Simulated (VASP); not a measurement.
Input of a VASP 6.6.1 run:

File INCAR:

```
SYSTEM = SiO2
PREC = Accurate
ENCUT = 520
EDIFF = 1E-6
ISMEAR = 0
SIGMA = 0.02
LREAL = .False.
LASPH = .True.
NELM = 80
ALGO = Normal
ISIF = 2
LWAVE = .False.
LCHARG = .False.
GGA = CA
NBANDS = 44
```

KPOINTS

```
regular mesh
0
Gamma
  6 6 6
  0 0 0
```

The input POSCAR:

```
SiO2
1.0
    0.0467953173      4.5810222435      7.1065169973
    2.3062970687      0.0146653888      7.1120918060
    2.4910640260      4.6828859221     -0.0487511120
Si O
4 8
Direct
    0.5663424871      0.5608465072      0.9320670279
    0.3040288062      0.3158322914      0.6980580460
    0.6836575129      0.6891534928      0.3179329721
    0.9459711938      0.9341677086      0.5519419540
    0.6250000000      0.1250000000      0.6250000000
    0.6250000000      0.6250000000      0.1250000000
    0.6250000000      0.6250000000      0.6250000000
    0.1250000000      0.6250000000      0.6250000000
    0.1853096687      0.8123870503      0.1782806614
    0.8383362606      0.1702147581      0.7981209160
    0.4116637394      0.0797852419      0.4518790840
    0.0646903313      0.4376129497      0.0717193386
```

Potentials or basis: VASP PAW LDA potentials, release 64 (Si, O).

The run is started by

```console
$ cat potpaw_LDA.64/Si/POTCAR potpaw_LDA.64/O/POTCAR > POTCAR
$ mpirun -np 1 vasp_std > vasp.out
```

(1) Predict the band gap on the k mesh.

(2) Estimate the pressure.

(3) What does it give for the largest force?

## Answers

(1) 5.60 eV.

(2) 4.7 GPa.

(3) 0.041 eV/Å.

Caveat: the cell stands under pressure.

Run time: the LDA single point behind this (12 atoms in its input) needed 28 min on one MPI rank of virtual AMD Turin. The host was shared with other jobs.
